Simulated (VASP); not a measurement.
Here is a VASP 6.6.1 calculation.

The input POSCAR:

```
MgS
1.0
    0.0000000000      2.6017870214      2.6017870214
    2.6017870214      0.0000000000      2.6017870214
    2.6017870214      2.6017870214      0.0000000000
Mg S
1 1
Direct
    0.0000000000      0.0000000000      0.0000000000
    0.5000000000      0.5000000000      0.5000000000
```

File INCAR.step1:

```
SYSTEM = MgS
PREC = Accurate
ENCUT = 660
ISMEAR = 0
SIGMA = 0.02
LREAL = .FALSE.
LASPH = .TRUE.
NELM = 120
NBANDS = 11
GGA = PE
ALGO = Normal
EDIFF = 1E-5
LWAVE = .TRUE.
LCHARG = .FALSE.
GGA_COMPAT = .FALSE.
```

INCAR.step2

```
SYSTEM = MgS
PREC = Accurate
ENCUT = 660
EDIFF = 1E-6
ISMEAR = 0
SIGMA = 0.02
LREAL = .FALSE.
LASPH = .TRUE.
NELM = 120
ALGO = Normal
ISIF = 2
LWAVE = .FALSE.
LCHARG = .FALSE.
METAGGA = R2SCAN
LMIXTAU = .TRUE.
NBANDS = 11
ISTART = 1
GGA_COMPAT = .FALSE.
```

The input KPOINTS:

```
Automatic mesh
0
G
  6 6 6
  0 0 0
```

Potentials or basis: VASP PAW PBE potentials, release 64 (Mg, S).

Launch:

```sh
$ cat potpaw_PBE.64/Mg/POTCAR potpaw_PBE.64/S/POTCAR > POTCAR
$ cp INCAR.step1 INCAR
$ mpirun -np 1 vasp_std > vasp.out
$ cp INCAR.step2 INCAR
$ mpirun -np 1 vasp_std > vasp.out
```

Task: Predict the band gap on the k mesh.

Result: 3.43 eV (least direct gap 4.61 eV).

Task: What does it give for the pressure?

Result: -0.5 GPa.

Caveat: the PAW data sets were made with another functional, which shifts forces and pressure a little. A k mesh can miss the band edges.

A run of the r2SCAN single point behind this (2 atoms in its input) needed 31 s (wall time) on one MPI rank of Intel Xeon 8481C. The host was shared, so the time is rough.
